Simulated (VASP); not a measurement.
Write the native input for VASP 6.6.1 that does the following.

* Task: single point
* Functional: PBE
* Potentials or basis: VASP PAW PBE potentials, release 64 (Ag, Si, Ru_pv)
* Cutoff: 400 eV
* k mesh: 4 × 4 × 3
* Occupations: gaussian, width 0.1 eV
* Spin: no spin polarisation
* Dipole correction: no
* Further INCAR settings: ALGO = Normal; EDIFF = 1e-06; NBANDS = 32

The structure of Si2AgRu2 lies in POSCAR:

```
Si2AgRu2
1.0
    0.0003760000      3.8616840000     -0.0077990000
    3.8779470000      0.0003760000      0.0012110000
    1.9376420000      1.9408130000     -4.8683210000
Ag Si Ru
1 2 2
Direct
    0.0225228400      0.0070498798      0.0087629558
    0.3862858941      0.3707495420      0.2276440551
    0.6453614107      0.6176552333      0.7722618962
    0.7358822562      0.2454856209      0.5174650844
    0.2604253203      0.7512783044      0.4918300870
```

One way to write it, as run:

INCAR

```
SYSTEM = Si2AgRu2
PREC = Accurate
ENCUT = 400
EDIFF = 1E-6
ISMEAR = 0
SIGMA = 0.1
LREAL = .FALSE.
LASPH = .TRUE.
NELM = 120
ALGO = Normal
ISIF = 2
LWAVE = .FALSE.
LCHARG = .FALSE.
GGA = PE
NBANDS = 32
GGA_COMPAT = .FALSE.
```

KPOINTS

```
regular mesh
0
G
  4 4 3
  0 0 0
```

Potentials or basis: VASP PAW PBE potentials, release 64 (Ag, Si, Ru_pv).

Run with:

```sh
$ cat potpaw_PBE.64/Ag/POTCAR potpaw_PBE.64/Si/POTCAR potpaw_PBE.64/Ru_pv/POTCAR > POTCAR
$ mpirun -np 1 vasp_std > vasp.out
```

Results of the run:

The pressure is 14.6 GPa and the largest force is 1.396 eV/Å. The band gap on the k mesh is zero (an odd number of electrons rules out a gap without spin polarisation).

Caveat: the k points lie up to 0.44 Å⁻¹ apart, too coarse for converged energies and pressures of a metal; forces of over 1 eV/Å act on the atoms, so gaps and moduli don't describe the material at rest.

Wall time 60 s on 1 thread of Intel Xeon 8481C (shared host), peak memory 0.19 GiB.
